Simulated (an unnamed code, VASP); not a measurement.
## KNi in VASP and in the unnamed code

```xyz
2
Lattice="1.6899 -2.5060 0.0000 1.6899 2.5060 0.0000 0.0000 0.0000 4.8265" Properties=species:S:1:pos:R:3 pbc="T T T"
K     1.6899    0.0000    2.4132
Ni    0.0000    0.0000    0.0000
```

Change from the starting cell: volume scaled by 0.98.

Alike in both runs: task single point; functional PBE; k mesh 9 × 9 × 6; occupations fermi-dirac, width 0.05 eV; collinear spin.

```csv
,VASP,unnamed code
version,VASP 6.6.1,unnamed code
potentials or method,"VASP PAW PBE potentials, release 64 (K_sv, Ni), cutoff 520 eV","all-electron LAPW, scalar-relativistic"
```

|  | VASP | unnamed code | unnamed code less VASP |
| --- | --- | --- | --- |
| gap on the k mesh at the Fermi level (eV) | none | none | - |
| pressure (GPa) | 2.4 | 2.3 | -0.17 |
| traceless stress, the component that is largest in VASP (GPa) | -3.86 | -3.93 | -0.079 |
| net moment per atom (μB) | 0.00 | 0.04 | +0.039 |
| size of the moment on the site where the two differ most (μB) | 0.00 | 0.10 | +0.094 |

Site moments also hang on the region over which each program counts them. A gap of «none» marks a metal or a gap that the smearing closes. The unnamed code ran all-electron here, and VASP with PAW potentials.

How long it took:

- unnamed code: 30 s of wall time on 2 threads of an Arm Neoverse V1, started by `dft run input.yaml --threads 2 --pin off --max-ram 6144MiB --backend cpu --events-out ev --progress --plain --runs-dir out`.

Each run was timed once on a host shared with other jobs, which can slow it. A time includes anything else that the run computed. The unnamed code was a development build. These times show the scale of the cost.
